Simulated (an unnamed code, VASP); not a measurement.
# AgI: VASP beside the unnamed code

```
I Ag
1.0
     4.59000    0.00000    0.00000
    -2.29500    3.97506    0.00000
     0.00000    0.00000    7.52000
I Ag
2 2
Direct
  0.33333 0.66667 0.50000
  0.66667 0.33333 0.00000
  0.33333 0.66667 0.13000
  0.66667 0.33333 0.63000
```

Alike in both runs: functional PBEsol; k mesh 7 × 7 × 4; occupations fermi-dirac, width 0.05 eV; no spin polarisation; Hubbard terms Ag d U = 8.0 eV.

```csv
,VASP,unnamed code
version,VASP 6.6.1,unnamed code
potentials or method,"VASP PAW PBE potentials, release 64 (I, Ag), cutoff 500 eV","all-electron LAPW, scalar-relativistic"
task,single point,density of states
```

The unnamed code gave:

```
gap on the k mesh at the Fermi level (eV)                     : 1.94
least direct gap on the mesh (eV)                             : 1.94
pressure (GPa)                                                : 0.3
traceless stress, the component that is largest in VASP (GPa) : 0.40
rms of the force components (eV/Å)                            : 0.057
```

Question: What did VASP give for the same quantities?

Answer: gap on the k mesh at the Fermi level (eV): 2.13; least direct gap on the mesh (eV): 2.13; pressure (GPa): -0.6; traceless stress, the component that is largest in VASP (GPa): 0.28; rms of the force components (eV/Å): 0.045.

VASP's potentials were made for PBE, not for PBEsol. The programs project onto different local orbitals, so the same U acts differently, and such runs can settle in different states. Atom by atom the forces differ by 0.012 eV/Å (rms over components). The unnamed code ran all-electron here, and VASP with PAW potentials.

Spin-orbit coupling is off throughout. Noted on the unnamed code's run: U is the effective U less J, on atomic orbitals that reach past the spheres.

Run times:

- unnamed code: 65 s of wall time on 2 threads of an Intel Xeon at 2.5 GHz (Skylake/Cascade Lake), started by `dft run input.yaml --threads 2 --pin off --max-ram 8192MiB --backend cpu --events-out ev --progress --plain --runs-dir out`.

Each run was timed once on a host shared with other jobs, which can slow it. A run may also have computed things that aren't shown. The unnamed code was a development build.
